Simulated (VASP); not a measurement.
# RbGeF3 in VASP: further runs, part 2 of 2

VASP 6.6.1. The steps go on from the part before.

## Step 4: Single point, PBE (uniaxial x strain -2.0%)

File INCAR:

```
PREC = Accurate ; ENCUT = 520
EDIFF = 1E-7 ; ISMEAR = -1
SIGMA = 0.02 ; LREAL = F
LASPH = T ; NELM = 80
ALGO = Normal ; ISIF = 2
LWAVE = F ; LCHARG = T
GGA = PE ; LELF = T
LVHAR = T ; NBANDS = 30
```

File KPOINTS:

```
regular mesh
0
Gamma
  6 6 6
```

File POSCAR:

```
RbGeF3
1.0
    4.3358729806      0.0000000000      0.0000000000
    0.0000000000      4.4243601843      0.0000000000
    0.0000000000      0.0000000000      4.4243601843
Rb Ge F
1 1 3
Direct
    0.0000000000      0.0000000000      0.0000000000
    0.5000000000      0.5000000000      0.5000000000
    0.5000000000      0.5000000000      0.0000000000
    0.5000000000      0.0000000000      0.5000000000
    0.0000000000      0.5000000000      0.5000000000
```

Potentials or basis: VASP PAW PBE potentials, release 64 (Rb_sv, Ge_d, F).

Run with:

```bash
$ cat potpaw_PBE.64/Rb_sv/POTCAR potpaw_PBE.64/Ge_d/POTCAR potpaw_PBE.64/F/POTCAR > POTCAR
$ mpirun -np 1 vasp_std > vasp.out
```

OUTCAR:

```text
PREC = Accurate
   ENCUT = 520
   EDIFF = 1E-7
   ISMEAR = -1
   LREAL = F
   LASPH = T
   NELM = 80
   ISIF = 2
   GGA = PE

 ion  position               nearest neighbor table
   1  0.000  0.000  0.000-   3 3.10   4 3.10   4 3.10   3 3.10   3 3.10   4 3.10   4 3.10   3 3.10
                             5 3.13   5 3.13   5 3.13   5 3.13   2 3.81   2 3.81   2 3.81   2 3.81
   2  0.500  0.500  0.500-   5 2.17   5 2.17   3 2.21   3 2.21   4 2.21   4 2.21   1 3.81   1 3.81
                             1 3.81   1 3.81   1 3.81   1 3.81   1 3.81   1 3.81
   3  0.500  0.500  0.000-   2 2.21   2 2.21   1 3.10   1 3.10   1 3.10   1 3.10
   4  0.500  0.000  0.500-   2 2.21   2 2.21   1 3.10   1 3.10   1 3.10   1 3.10
   5  0.000  0.500  0.500-   2 2.17   2 2.17   1 3.13   1 3.13   1 3.13   1 3.13

  LATTYP: Found a simple tetragonal cell.
 ALAT       =     4.4243601843
 C/A-ratio  =     0.9800000000

  Lattice vectors:

 A1 = (   0.0000000000,   4.4243601843,   0.0000000000)
 A2 = (   0.0000000000,   0.0000000000,   4.4243601843)
 A3 = (   4.3358729806,   0.0000000000,   0.0000000000)

Analysis of symmetry for initial positions (statically):
=====================================================================
 Subroutine PRICEL returns:
 Original cell was already a primitive cell.

 Routine SETGRP: Setting up the symmetry group for a
 simple tetragonal supercell.

 Subroutine GETGRP returns: Found 16 space group operations
 (whereof 16 operations were pure point group operations)
 out of a pool of 16 trial point group operations.

The static configuration has the point symmetry D_4h.

Analysis of symmetry for dynamics (positions and initial velocities):
=====================================================================
 Subroutine PRICEL returns:
 Original cell was already a primitive cell.

 Routine SETGRP: Setting up the symmetry group for a
 simple tetragonal supercell.

[... 129 lines left out ...]
     AMIX     =   0.40;   BMIX     =  1.00
     AMIX_MAG =   1.60;   BMIX_MAG =  1.00
  volume/ion in A,a.u.               =      16.97       114.55
  Fermi-wavevector in a.u.,A,eV,Ry     =   1.315124  2.485223 23.531956  1.729550
  Thomas-Fermi vector in A             =   2.445328
   LORBIT       =      0    0 simple, 1 ext, 2 COOP (PROOUT), +10 PAW based schemes
   GGA     = PE    functional components
   LHFCALC =     F    Hartree Fock is set to
   AEXX    =    0.0000 exact exchange contribution
   IVDW    =     0    specifies the selected vdW correction
   LEPSILON=     F    determine dielectric tensor
   LRPA    =     F    only Hartree local field effects (RPA)
 non-spin polarized calculation
  energy-cutoff  :      520.00
  volume of cell :       84.87
 maximum number of plane-waves:      2312
   NGX = 17   NGY = 17   NGZ = 17

 number of electron      43.9999949 magnetization

 Free energy of the ion-electron system (eV)
  ---------------------------------------------------
  ext. energy  EPLUGINS =         0.00000000
  ---------------------------------------------------
  free energy    TOTEN  =       -22.53910020 eV

  energy without entropy =      -22.53910020  energy(sigma->0) =      -22.53910020

 E-fermi :   3.3031     XC(G=0):  -9.1775

 val. band max:        2.8650015132   @ k =   0.5000   0.5000   0.5000
 cond. band min:       4.5128205849   @ k =   0.5000   0.5000   0.5000
 fundamental gap:      1.6478190717
 Fermi energy:         3.3031350906

 k-point     1 :       0.0000    0.0000    0.0000
  band No.  band energies     occupation
      1     -24.3459      2.00000
      2     -22.7289      2.00000
      3     -22.6781      2.00000
      4     -22.4902      2.00000
      5     -22.4892      2.00000
      6     -22.4892      2.00000
[... 781 lines left out ...]
     29      10.4225      0.00000
     30      10.6547      0.00000

 [... further k-points ...]

------------------------ aborting loop because EDIFF is reached ----------------------------------------

  FORCE on cell =-STRESS in cart. coord.  units (eV):
  Direction    XX          YY          ZZ          XY          YZ          ZX
  --------------------------------------------------------------------------------------
  -------------------------------------------------------------------------------------
  Total        2.5752655      1.7095469      1.7095469      0.0000000      0.0000000      0.0000000
  in kB       48.6132979     32.2711239     32.2711239      0.0000000      0.0000000      0.0000000
  external PRESSURE =      37.7185153 kB  Pullay stress =       0.0000000 kB

 VOLUME and BASIS-vectors are now :
 -----------------------------------------------------------------------------
  energy-cutoff  :      520.00
  volume of cell :       84.87
      direct lattice vectors                 reciprocal lattice vectors
     4.335872981  0.000000000  0.000000000     0.230634063  0.000000000  0.000000000
     0.000000000  4.424360184  0.000000000     0.000000000  0.226021381  0.000000000
     0.000000000  0.000000000  4.424360184     0.000000000  0.000000000  0.226021381

 POSITION                                       TOTAL-FORCE (eV/Angst)
 -----------------------------------------------------------------------------------
      0.00000      0.00000      0.00000         0.000000      0.000000      0.000000
      2.16794      2.21218      2.21218         0.000000      0.000000      0.000000
      2.16794      2.21218      0.00000         0.000000      0.000000      0.000000
      2.16794      0.00000      2.21218         0.000000      0.000000      0.000000
      0.00000      2.21218      2.21218         0.000000      0.000000      0.000000
 -----------------------------------------------------------------------------------
    total drift:                                0.000000     -0.000000     -0.000000

  FREE ENERGIE OF THE ION-ELECTRON SYSTEM (eV)
  ---------------------------------------------------
  free  energy   TOTEN  =       -22.5391001992 eV

  energy  without entropy=      -22.5391001992  energy(sigma->0) =      -22.53910020
```

OSZICAR:

```text
N       E                     dE             d eps       ncg     rms          rms(c)
DAV:   1     0.432754382312E+03    0.43275E+03   -0.22717E+04  3108   0.267E+03
DAV:   2     0.342117635412E+02   -0.39854E+03   -0.37683E+03  2852   0.752E+02
DAV:   3    -0.218570352547E+02   -0.56069E+02   -0.55628E+02  2718   0.158E+02
DAV:   4    -0.247710076156E+02   -0.29140E+01   -0.29091E+01  2950   0.399E+01
DAV:   5    -0.248816390606E+02   -0.11063E+00   -0.11061E+00  3158   0.735E+00    0.913E+00
DAV:   6    -0.225384418266E+02    0.23432E+01   -0.84818E+00  3300   0.292E+01    0.367E+00
DAV:   7    -0.225487908363E+02   -0.10349E-01   -0.69589E-01  2736   0.502E+00    0.197E+00
DAV:   8    -0.225390344368E+02    0.97564E-02   -0.98003E-02  2948   0.295E+00    0.409E-01
DAV:   9    -0.225385334118E+02    0.50102E-03   -0.14170E-02  3742   0.145E+00    0.136E-01
DAV:  10    -0.225391035162E+02   -0.57010E-03   -0.17065E-03  3154   0.353E-01    0.311E-02
DAV:  11    -0.225390983930E+02    0.51232E-05   -0.94881E-05  3314   0.838E-02    0.128E-02
DAV:  12    -0.225390997829E+02   -0.13899E-05   -0.13544E-05  3186   0.543E-02    0.492E-03
DAV:  13    -0.225391003829E+02   -0.59998E-06   -0.21226E-06  3058   0.140E-02    0.222E-03
DAV:  14    -0.225391002368E+02    0.14608E-06   -0.22130E-07  2434   0.480E-03    0.949E-04
DAV:  15    -0.225391001992E+02    0.37597E-07   -0.15005E-07  2144   0.405E-03
   1 F= -.22539100E+02 E0= -.22539100E+02  d E =-.129903E-11
```

stdout:

```text
POSCAR found type information on POSCAR RbGeF
 POSCAR found :  3 types and       5 ions
 scaLAPACK will be used
 LDA part: xc-table for (Slater+PW92), standard interpolation
 POSCAR, INCAR and KPOINTS ok, starting setup
 FFT: planning ... GRIDC
 FFT: planning ... GRID_SOFT
 FFT: planning ... GRID
 WAVECAR not read
 entering main loop
```

Wall time 40 s (1 thread of Intel Xeon 6975P-C (Granite Rapids), shared host); peak memory 0.25 GiB.

Results:

```
Free energy            : -22.5391 eV
Pressure               : 3.8 GPa
Band gap on the k mesh : 1.65 eV
```

Caveat: the cell differs from its parent crystal (uniaxial x strain -2.0%); the cell stands under pressure.

## Step 5: Single point, PBE (uniaxial z strain +0.5%)

File INCAR:

```
PREC = Accurate ; ENCUT = 520
EDIFF = 1E-6 ; ISMEAR = -1
SIGMA = 0.02 ; LREAL = False
LASPH = True ; NELM = 80
ALGO = Normal ; ISIF = 2
LWAVE = False ; LCHARG = True
GGA = PE ; LELF = True
LVHAR = True ; NBANDS = 30
```

File KPOINTS:

```
Automatic mesh
0
Gamma
  6 6 6
```

POSCAR, as its differences from that of step 4:

```diff
@@ -2,5 +2,5 @@
 1.0
-    4.3358729806      0.0000000000      0.0000000000
+    4.4243601843      0.0000000000      0.0000000000
     0.0000000000      4.4243601843      0.0000000000
-    0.0000000000      0.0000000000      4.4243601843
+    0.0000000000      0.0000000000      4.4464819852
 Rb Ge F
```

Run with:

```bash
$ cat potpaw_PBE.64/Rb_sv/POTCAR potpaw_PBE.64/Ge_d/POTCAR potpaw_PBE.64/F/POTCAR > POTCAR
$ mpirun -np 1 vasp_std > vasp.out
```

It took 38 s on 1 thread of Intel Xeon 6975P-C (Granite Rapids), shared host; peak memory 0.26 GiB.

The run converged. Its results:

* Free energy: -22.5872 eV
* Pressure: 2.1 GPa
* Band gap on the k mesh: 1.80 eV

Stress tensor (GPa, compression positive):
```
2.23 0.00 0.00
0.00 2.23 0.00
0.00 0.00 1.88
```

Levels at points of the mesh, in eV from the valence-band top:
```csv
k point,band 18,band 19,band 20,band 21,band 22,band 23,band 24,band 25,band 26,band 27
"(0.00, 0.00, 0.00)",-4.88,-4.88,-4.77,-4.76,-4.76,3.86,4.99,5.00,5.71,5.79
"(0.50, 0.00, 0.00)",-5.00,-5.00,-4.92,-4.90,-2.69,2.53,5.06,5.14,5.84,6.39
"(0.50, 0.50, 0.00)",-5.14,-5.05,-5.05,-4.51,-1.23,2.62,2.62,5.01,5.89,6.61
"(0.00, 0.00, 0.50)",-4.97,-4.97,-4.92,-4.92,-2.71,2.49,5.14,5.14,5.81,6.37
"(0.50, 0.00, 0.50)",-5.10,-5.09,-5.09,-4.51,-1.25,2.58,2.62,5.10,5.88,6.61
"(0.50, 0.50, 0.50)",-5.38,-4.50,-4.50,-4.50,0.00,1.80,1.84,1.84,7.93,7.93
```

Caveat: the cell differs from its parent crystal (uniaxial z strain +0.5%).

## Step 6: Single point, PBE (epitaxial xy strain +3.0%)

File INCAR:

```
PREC = Accurate
ENCUT = 520
EDIFF = 1E-6
ISMEAR = -1
SIGMA = 0.02
LREAL = False
LASPH = True
NELM = 60
ALGO = Normal
ISIF = 2
LWAVE = False
LCHARG = True
GGA = PE
LELF = True
LVHAR = True
NBANDS = 30
```

KPOINTS is that of step 5.

POSCAR, as its differences from that of step 5:

```diff
@@ -2,5 +2,5 @@
 1.0
-    4.4243601843      0.0000000000      0.0000000000
-    0.0000000000      4.4243601843      0.0000000000
-    0.0000000000      0.0000000000      4.4464819852
+    4.5570909899      0.0000000000      0.0000000000
+    0.0000000000      4.5570909899      0.0000000000
+    0.0000000000      0.0000000000      4.3419183074
 Rb Ge F
```

Potentials or basis: VASP PAW PBE potentials, release 64 (Rb_sv, Ge_d, F).

Run with:

```bash
$ cat potpaw_PBE.64/Rb_sv/POTCAR potpaw_PBE.64/Ge_d/POTCAR potpaw_PBE.64/F/POTCAR > POTCAR
$ mpirun -np 1 vasp_std > vasp.out
```

Wall time 36 s (1 thread of Intel Xeon 6975P-C (Granite Rapids), shared host); peak memory 0.25 GiB.

It converged, with:

```yaml
Free_energy: -22.5858 eV
Pressure: 0.3 GPa
Band_gap_on_the_k_mesh: 1.85 eV
```

Stress tensor (GPa, compression positive):
```
-0.75  0.00  0.00
 0.00 -0.75  0.00
 0.00  0.00  2.44
```

Levels at points of the mesh, in eV from the valence-band top:
```
           k point  band 20  band 21  band 22  band 23  band 24  band 25
(0.00, 0.00, 0.00)    -4.37    -4.37    -4.36     3.99     5.21     5.33
(0.50, 0.00, 0.00)    -4.50    -4.47    -2.64     2.52     4.92     5.67
(0.50, 0.50, 0.00)    -4.61    -4.12    -1.34     2.61     2.61     5.69
(0.00, 0.00, 0.50)    -4.47    -4.47    -2.41     2.82     4.90     4.90
(0.50, 0.00, 0.50)    -4.59    -4.19    -1.11     2.52     2.95     4.82
(0.50, 0.50, 0.50)    -4.16    -4.10     0.00     1.85     1.85     2.24
```

Caveat: the cell differs from its parent crystal (epitaxial xy strain +3.0%). A k mesh can miss the band edges.

## Step 7: Overview

```csv
level,cell,smearing,gap on the mesh (eV),pressure (GPa)
PBE,"a = 4.424 Å, 5 atoms",fermi-dirac 0.02 eV,1.80,2.4
r2SCAN,"a = 4.424 Å, 5 atoms",gaussian 0.01 eV,2.06,-0.1
PBE,"a = 4.336, b = 4.424, c = 4.424 Å, 5 atoms",fermi-dirac 0.02 eV,1.65,3.8
PBE,"a = 4.424, b = 4.424, c = 4.446 Å, 5 atoms",fermi-dirac 0.02 eV,1.80,2.1
PBE,"a = 4.557, b = 4.557, c = 4.342 Å, 5 atoms",fermi-dirac 0.02 eV,1.85,0.3
```

Alike in all rows: task single point; potentials or basis VASP PAW PBE potentials, release 64 (Rb_sv, Ge_d, F); no spin polarisation; k mesh 6 × 6 × 6; cutoff (eV) 520.

Caveats: the PAW data sets were made with another functional, which shifts forces and pressure a little (at least some runs); the cell stands under pressure (at least some runs).

Absolute energies hang on the potentials; compare differences alone.
